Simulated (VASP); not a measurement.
Runs of VASP 6.6.1 on LiF. Symmetry: Fm-3m, No. 225, cubic system. Conventional cell: a = 3.990 Å, b = 3.990 Å, c = 3.990 Å, α = 90.00°, β = 90.00°, γ = 90.00°. Li (site symmetry m-3m) has 6 F at 1.99 Å within 2.6 Å. Within 2.6 Å of F (site symmetry m-3m) lie 6 Li at 1.99 Å. 

```tsv
level	k mesh	cutoff (eV)	grid for exact exchange (PRECFOCK)	share of exact exchange	screening parameter	gap on the mesh (eV)	pressure (GPa)
PBEsol	8 × 8 × 8	750	-	-	-	9.16	(a)
HF	6 × 6 × 6	650	Normal	1	-	22.10	-0.9
PBE-based screened hybrid with 15 % exact exchange	6 × 6 × 6	650	Normal	0.15	0.5 1/Å	(b)	1.7
r2SCAN	8 × 8 × 8	830	-	-	-	(c)	-0.3
```

Alike in all rows: task single point; potentials or basis VASP PAW PBE potentials, release 64 (Li_sv, F); no spin polarisation; cell as given; smearing gaussian 0.01 eV.

Fill in the values left out.

(a) 0.6; (b) 10.25; (c) 10.54.

Caveats: some runs use coarse meshes; the PAW data sets were made with another functional, which shifts forces and pressure a little.

A k mesh can miss the band edges.

Run times: 4 timed runs behind this (inputs of 2 atoms) took 16 s to 7.5 min of wall time each, on one MPI rank of Intel Xeon Platinum 8175M (Skylake/Cascade Lake). Of these: PBEsol single point, 16 s; HF single point, 7.5 min. This isn't a like-for-like benchmark. The hosts were shared with other jobs, which can slow a run.
